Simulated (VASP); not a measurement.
Here is a VASP 6.6.1 calculation.

Contents of INCAR:

```
SYSTEM = CdS
PREC = Accurate ; ENCUT = 600
EDIFF = 1E-6 ; ISMEAR = -1
SIGMA = 0.05 ; LREAL = .FALSE.
LASPH = .TRUE. ; NELM = 80
ALGO = Normal ; ISIF = 3
LWAVE = .FALSE. ; LCHARG = .FALSE.
GGA = CA ; IBRION = 2
NSW = 100 ; EDIFFG = -0.002
```

File KPOINTS:

```
Automatic mesh
0
G
  8 8 6
  0 0 0
```

POSCAR

```
CdS
1.0
    4.1500000000      0.0000000000      0.0000000000
   -2.0750000000      3.5940054257      0.0000000000
    0.0000000000      0.0000000000      6.7370000000
Cd S
2 2
Direct
    0.3333333333      0.6666666667      0.0000000000
    0.6666666667      0.3333333333      0.5000000000
    0.3333333333      0.6666666667      0.3750000000
    0.6666666667      0.3333333333      0.8750000000
```

Potentials or basis: VASP PAW LDA potentials, release 64 (Cd, S).

Command:

```sh
$ cat potpaw_LDA.64/Cd/POTCAR potpaw_LDA.64/S/POTCAR > POTCAR
$ mpirun -np 1 vasp_std > vasp.out
```

Question: What does it give for the relaxed cell?

Answer: a = 4.083 Å, b = 4.083 Å, c = 6.658 Å, α = 90.00°, β = 90.00°, γ = 120.00°.

Question: Estimate the space group after relaxing (to 0.1 Å).

Answer: P6_3mc (No. 186).

Question: Estimate the band gap on the k mesh.

Answer: 1.04 eV.

Final structure:
```xyz
4
Lattice="4.0834 0.0000 0.0000 -2.0417 3.5363 0.0000 0.0000 0.0000 6.6579" Properties=species:S:1:pos:R:3 pbc="T T T"
Cd    0.0000    2.3575    6.6550
Cd    2.0417    1.1788    3.3260
S     0.0000    2.3575    2.4997
S     2.0417    1.1788    5.8286
```

LDA usually gives volumes a few per cent too small. Zero-point motion and thermal expansion aren't in these numbers.

The LDA cell relaxation behind this (4 atoms in its input) needed 9.6 min (wall time) on one MPI rank of Intel Xeon 6975P-C (Granite Rapids). The host was shared, so the time is rough.
